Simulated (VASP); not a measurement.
A run of VASP 6.6.1 is set up as follows.

The input INCAR:

```
PREC = Accurate ; ENCUT = 750
EDIFF = 1E-6 ; ISMEAR = 0
SIGMA = 0.1 ; LREAL = False
LASPH = True ; NELM = 120
ALGO = Normal ; ISIF = 2
LWAVE = False ; LCHARG = False
GGA = PS ; NBANDS = 13
GGA_COMPAT = False
```

The input KPOINTS:

```
Automatic mesh
0
Gamma
  6 6 6
```

POSCAR

```
Li2O
1.0
    0.0000000000      2.3095000000      2.3095000000
    2.3095000000      0.0000000000      2.3095000000
    2.3095000000      2.3095000000      0.0000000000
Li O
2 1
Direct
    0.2500000000      0.2500000000      0.2500000000
    0.7500000000      0.7500000000      0.7500000000
    0.0000000000      0.0000000000      0.0000000000
```

Potentials or basis: VASP PAW PBE potentials, release 64 (Li_sv, O).

Launch:

```bash
$ cat potpaw_PBE.64/Li_sv/POTCAR potpaw_PBE.64/O/POTCAR > POTCAR
$ mpirun -np 1 vasp_std > vasp.out
```

Q: Predict the band gap on the k mesh.

A: 4.82 eV, indirect (least direct gap 5.16 eV).

Q: Estimate the pressure.

A: -2.0 GPa.

Caveat: the PAW data sets were made with another functional, which shifts forces and pressure a little. A hybrid or GW would open this gap; PBEsol tends to underestimate it.

Cost: the PBEsol single point behind this (3 atoms in its input) took 16 s of wall time on one MPI rank of Intel Xeon 8259CL. The host was shared with other jobs.
